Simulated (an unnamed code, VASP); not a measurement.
# Two plane-wave programs on GeP5

```xyz
6
Lattice="0.0000 3.8176 3.8176 3.8176 0.0000 3.8176 3.8176 3.8176 0.0000" Properties=species:S:1:pos:R:3 pbc="T T T"
Ge    0.0000    0.0000    0.0000
P     5.7264    5.7264    5.7264
P     4.7720    4.7720    2.8632
P     4.7720    2.8632    4.7720
P     2.8632    4.7720    4.7720
P     2.8632    2.8632    2.8632
```

Change from the starting cell: species swapped into the CaAu5 type (F-43m, No. 216).

Alike in both runs: task relaxation of cell and atoms; functional PBE; k mesh 4 × 4 × 4; occupations gaussian, width 0.1 eV; no spin polarisation.

|  | VASP | unnamed code |
| --- | --- | --- |
| version | VASP 6.6.1 | unnamed code |
| potentials or method | VASP PAW PBE potentials, release 64 (Ge_d, P) | scalar-relativistic, plane waves, PAW |
| plane-wave cutoff (eV) | 600 | 420 |
| valence electrons in the cell | 39 | 39 |

VASP gave:

* gap on the k mesh at the Fermi level, each at its own relaxed structure (eV): none
* relaxed volume (Å³/atom): 15.81
* relaxed length of the cell vector where the two differ most in proportion (Å): 5.120

Which values does the unnamed code return?

gap on the k mesh at the Fermi level, each at its own relaxed structure (eV): none; relaxed volume (Å³/atom): 15.77; relaxed length of the cell vector where the two differ most in proportion (Å): 5.115.

A gap of «none» marks a metal or a gap that the smearing closes.

Cost of the runs:

|  | VASP | unnamed code |
| --- | --- | --- |
| wall time | not given | 35 s |
| run on | 1 core | 1 thread |
| processor | Intel Xeon 8259CL | Intel Xeon at 2.5 GHz (Skylake/Cascade Lake) |
| launch command | `mpirun -np 1 vasp_std > vasp.out` | `dft run input.yaml --threads 1 --pin off --max-ram 2560MiB --backend cpu --events-out ev --progress --plain --runs-dir out` |

Each time is that of a single run on a host shared with other jobs, which can slow it. The unnamed code's time covers its whole relaxation, of 7 steps. The unnamed code was a development build.
